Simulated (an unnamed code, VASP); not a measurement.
# One calculation of Al5Si, two programs

```
CELL_PARAMETERS angstrom
2.85749 0.00000 0.00000
0.00000 2.85749 0.00000
0.00000 0.00000 26.10270
ATOMIC_POSITIONS crystal
Si 0.25000 0.25000 0.30463
Al 0.75000 0.75000 0.38347
Al 0.25000 0.25000 0.46126
Al 0.75000 0.75000 0.53874
Al 0.25000 0.25000 0.61653
Al 0.75000 0.75000 0.69537
```

Alike in both runs: task single point; functional PBE; k mesh 14 × 14 × 1; occupations fermi-dirac, width 0.08 eV; no spin polarisation.

|  | VASP | unnamed code |
| --- | --- | --- |
| version | VASP 6.6.1 | unnamed code |
| potentials or method | VASP PAW PBE potentials, release 64 (Si, Al) | PAW with the unnamed code's default frozen-core files, scalar-relativistic |
| plane-wave cutoff (eV) | 520 | 420 |
| valence electrons in the cell | 19 | 19 |

VASP gave:

* rms of the force components (eV/Å): 0.175

Problem. What did the unnamed code give for the same quantities?

Solution. rms of the force components (eV/Å): 0.174.

Atom by atom the forces differ by 0.001 eV/Å (rms over components).

Cost of the runs:

- unnamed code: 5.2 s of wall time on 2 threads of an Arm Neoverse V1, started by `dft run input.yaml --threads 2 --pin off --max-ram 4096MiB --backend cpu --events-out ev --progress --plain --runs-dir out`.

Each run was timed once on a host shared with other jobs, which can slow it. A time includes anything else that the run computed. The unnamed code was a development build.
